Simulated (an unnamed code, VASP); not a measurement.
## One calculation of Nb2SiB2, two programs

```
Nb Si B
1.0
     3.74636    0.00000    0.00000
    -1.87318    3.24444    0.00000
     0.00000    0.00000    5.90607
Nb Si B
2 1 2
Direct
  0.33333 0.66667 0.26020
  0.66667 0.33333 0.73980
  0.00000 0.00000 0.00000
  0.33333 0.66667 0.64420
  0.66667 0.33333 0.35580
```

Change from the starting cell: species swapped into the TbAl2Si2 type (P-3m1, No. 164).

Alike in both runs: task single point; functional PBE; k mesh 6 × 6 × 4; occupations gaussian, width 0.1 eV; no spin polarisation.

```csv
,VASP,unnamed code
version,VASP 6.6.1,unnamed code
potentials or method,"VASP PAW PBE potentials, release 64 (Nb_sv, Si, B)","scalar-relativistic, plane waves, PAW"
plane-wave cutoff (eV),520,420
valence electrons in the cell,36,36
```

VASP gave:

- gap on the k mesh at the Fermi level (eV): none
- pressure (GPa): -0.6
- traceless stress, the component that is largest in VASP (GPa): -3.90
- rms of the force components (eV/Å): 0.164

What did the unnamed code give for the same quantities?

gap on the k mesh at the Fermi level (eV): none; pressure (GPa): -0.4; traceless stress, the component that is largest in VASP (GPa): -3.91; rms of the force components (eV/Å): 0.164.

Atom by atom the forces differ by 0.000 eV/Å (rms over components). A gap of «none» marks a metal or a gap that the smearing closes.

Time and hardware:

- unnamed code: 3.7 s of wall time on 1 thread of an Intel Xeon Platinum 8259CL (Skylake/Cascade Lake), started by `dft run input.yaml --threads 1 --pin off --max-ram 2560MiB --backend cpu --events-out ev --progress --plain --runs-dir out`.

Each run was timed once on a shared host, so it is rough. A time includes anything else that the run computed. The unnamed code was a development build. These times show the scale of the cost.
